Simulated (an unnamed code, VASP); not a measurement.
**One calculation of Al12H, two programs**

Contents of INCAR:

```
SYSTEM = Al12H
ALGO     = Normal         ! electronic algorithm
DIPOL    = 0.5 0.5 0.294
EDIFF    = 1E-6           ! SCF threshold, eV
ENCUT    = 520            ! plane-wave cutoff, eV
GGA      = PS             ! functional
IDIPOL   = 3            
ISIF     = 2              ! what is computed and relaxed
ISMEAR   = 0              ! smearing method
LASPH    = .True.         ! aspherical terms in the spheres
LCHARG   = .False.        ! write CHGCAR
LDIPOL   = .True.       
LREAL    = .False.        ! projectors in reciprocal space
LWAVE    = .False.        ! write WAVECAR
NBANDS   = 30             ! bands
NELM     = 100            ! most SCF steps
PREC     = Accurate       ! precision mode
SIGMA    = 0.1            ! smearing width, eV
```

File KPOINTS:

```
k-points
0
Gamma
  5 5 1
  0 0 0
```

File POSCAR:

```
Al12H
1.0
    5.6788540124      0.0000000000      0.0000000000
    0.0000000000      5.6788540124      0.0000000000
    0.0000000000      0.0000000000     21.1413451746
Al H
12 1
Direct
    0.2500000000      0.2500000000      0.1892027195
    0.2500000000      0.7500000000      0.1892027195
    0.7500000000      0.2500000000      0.1892027195
    0.7500000000      0.7500000000      0.1892027195
    0.0000000000      0.0000000000      0.2870821533
    0.0000000000      0.5000000000      0.2870821533
    0.5000000000      0.0000000000      0.2870821533
    0.5000000000      0.5000000000      0.2870821533
    0.2500000000      0.2500000000      0.3850911618
    0.2500000000      0.7500000000      0.3850911618
    0.7500000000      0.2500000000      0.3850911618
    0.7500000000      0.7500000000      0.3850911618
    0.5000000000      0.5000000000      0.3709009578
```

Input for the unnamed code:

```yaml
crystal:
  lattice:
    - [5.6788540124, 0.0, 0.0]
    - [0.0, 5.6788540124, 0.0]
    - [0.0, 0.0, 21.1413451746]
  atoms:
    - { symbol: Al, position: [0.25, 0.25, 0.1892027195] }
    - { symbol: Al, position: [0.25, 0.75, 0.1892027195] }
    - { symbol: Al, position: [0.75, 0.25, 0.1892027195] }
    - { symbol: Al, position: [0.75, 0.75, 0.1892027195] }
    - { symbol: Al, position: [0.0, 0.0, 0.2870821533] }
    - { symbol: Al, position: [0.0, 0.5, 0.2870821533] }
    - { symbol: Al, position: [0.5, 0.0, 0.2870821533] }
    - { symbol: Al, position: [0.5, 0.5, 0.2870821533] }
    - { symbol: Al, position: [0.25, 0.25, 0.3850911618] }
    - { symbol: Al, position: [0.25, 0.75, 0.3850911618] }
    - { symbol: Al, position: [0.75, 0.25, 0.3850911618] }
    - { symbol: Al, position: [0.75, 0.75, 0.3850911618] }
    - { symbol: H, position: [0.5, 0.5, 0.3709009578] }
basis:
  ecutwfc: 420
kpoints:
  mp_grid: { grid: [5, 5, 1] }
hamiltonian:
  xc: pbesol
scf:
  occupations: { method: gaussian, width: 0.1 }
output:
  forces: true
  eigenvalues: true
efield:
  axis: 3
  dipole_correction: true
  ramp_width: 0.04
```

Alike in both runs: task single point; functional PBEsol; k mesh 5 × 5 × 1; occupations gaussian, width 0.1 eV; no spin polarisation.

|  | VASP | unnamed code |
| --- | --- | --- |
| version | VASP 6.6.1 | unnamed code |
| potentials or method | VASP PAW PBE potentials, release 64 (Al, H) | scalar-relativistic, plane waves, PAW |
| plane-wave cutoff (eV) | 520 | 420 |
| valence electrons in the cell | 37 | 37 |

```tsv
	VASP	unnamed code	unnamed code less VASP
gap on the k mesh at the Fermi level (eV)	none	none	-
rms of the force components (eV/Å)	0.187	0.187	0.0000
```

VASP's potentials were made for PBE, not for PBEsol. Atom by atom the forces differ by 0.001 eV/Å (rms over components). A gap of «none» marks a metal or a gap that the smearing closes. The functional is the same, so the differences come from potentials, cutoffs and numerics.

Cost of the runs:

|  | unnamed code | VASP |
| --- | --- | --- |
| wall time | 11 s | not given |
| run on | 1 thread | 1 core |
| processor | Intel Xeon Platinum 8259CL (Skylake/Cascade Lake) | Intel Xeon Platinum 8559C (Emerald Rapids) |
| launch command | `dft run input.yaml --threads 1 --pin off --max-ram 3072MiB --backend cpu --events-out ev --progress --plain --runs-dir out` | `mpirun -np 1 vasp_std > vasp.out` |

Each time is that of a single run on a shared host, so it is rough. A time includes anything else that the run computed. The unnamed code was a development build.
